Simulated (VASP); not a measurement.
Here is a VASP 6.6.1 calculation.

File INCAR:

```
SYSTEM = Ti12HN12
ALGO = Fast
DIPOL = 0.5 0.5 0.290
EDIFF = 1E-6
ENCUT = 520
GGA = PE
IDIPOL = 3
ISIF = 2
ISMEAR = 0
IVDW = 12
LASPH = .TRUE.
LCHARG = .TRUE.
LDIPOL = .TRUE.
LELF = .TRUE.
LREAL = Auto
LVACPOTAV = .TRUE.
LVHAR = .TRUE.
LWAVE = .FALSE.
NBANDS = 120
NELM = 80
PREC = Accurate
SIGMA = 0.1
```

Contents of KPOINTS:

```
k-points
0
G
  5 5 1
  0 0 0
```

POSCAR

```
Ti12HN12
1.0
    5.9473589866      0.0000000000      0.0000000000
    0.0000000000      5.9473589866      0.0000000000
    0.0000000000      0.0000000000     21.6533569277
Ti N H
12 12 1
Direct
    0.2500000000      0.2500000000      0.1847288628
    0.2500000000      0.7500000000      0.1847288628
    0.7500000000      0.2500000000      0.1847288628
    0.7500000000      0.7500000000      0.1847288628
    0.0000000000      0.0000000000      0.2801771125
    0.0000000000      0.5000000000      0.2801771125
    0.5000000000      0.0000000000      0.2801771125
    0.5000000000      0.5000000000      0.2801771125
    0.2500000000      0.2500000000      0.3715894834
    0.2500000000      0.7500000000      0.3715894834
    0.7500000000      0.2500000000      0.3715894834
    0.7500000000      0.7500000000      0.3715894834
    0.0000000000      0.0000000000      0.1847288628
    0.0000000000      0.5000000000      0.1847288628
    0.5000000000      0.0000000000      0.1847288628
    0.5000000000      0.5000000000      0.1847288628
    0.2500000000      0.2500000000      0.2786780157
    0.2500000000      0.7500000000      0.2786780157
    0.7500000000      0.2500000000      0.2786780157
    0.7500000000      0.7500000000      0.2786780157
    0.0000000000      0.0000000000      0.3811583098
    0.0000000000      0.5000000000      0.3811583098
    0.5000000000      0.0000000000      0.3811583098
    0.5000000000      0.5000000000      0.3811583098
    0.0000000000      0.0000000000      0.5381778431
```

Potentials or basis: VASP PAW PBE potentials, release 64 (Ti_sv, N, H).

Run with:

```console
$ cat potpaw_PBE.64/Ti_sv/POTCAR potpaw_PBE.64/N/POTCAR potpaw_PBE.64/H/POTCAR > POTCAR
$ mpirun -np 1 vasp_std > vasp.out
```

Question: What does it give for the largest force?

Answer: 1.871 eV/Å.

Question: Estimate the dispersion energy per atom.

Answer: -0.308 eV.

Forces in eV/Å, atoms in the order of the input:
```
Ti  -0.006 -0.006  1.797
Ti  -0.006  0.006  1.797
Ti   0.006 -0.006  1.797
Ti   0.006  0.006  1.797
Ti   0.000  0.000 -0.025
Ti   0.000  0.000  0.034
Ti   0.000  0.000  0.034
Ti   0.000  0.000  0.064
Ti  -0.097 -0.097  0.588
Ti  -0.097  0.097  0.588
Ti   0.097 -0.097  0.588
Ti   0.097  0.097  0.588
N    0.000  0.000 -1.802
N    0.000  0.000 -1.837
N    0.000  0.000 -1.837
N    0.000  0.000 -1.871
N   -0.005 -0.005 -0.067
N   -0.005  0.005 -0.067
N    0.005 -0.005 -0.067
N    0.005  0.005 -0.067
N    0.000  0.000 -0.535
N    0.000  0.000 -0.380
N    0.000  0.000 -0.380
N    0.000  0.000 -0.331
H    0.000  0.000 -0.409
```

Caveat: an odd number of electrons without spin polarisation forces a metal; a magnetic or distorted state may lie lower.

Run time: the PBE+D3(BJ) single point behind this (25 atoms in its input) took 57 min of wall time on one MPI rank of virtual AMD Turin. The host was shared, so the time is rough.
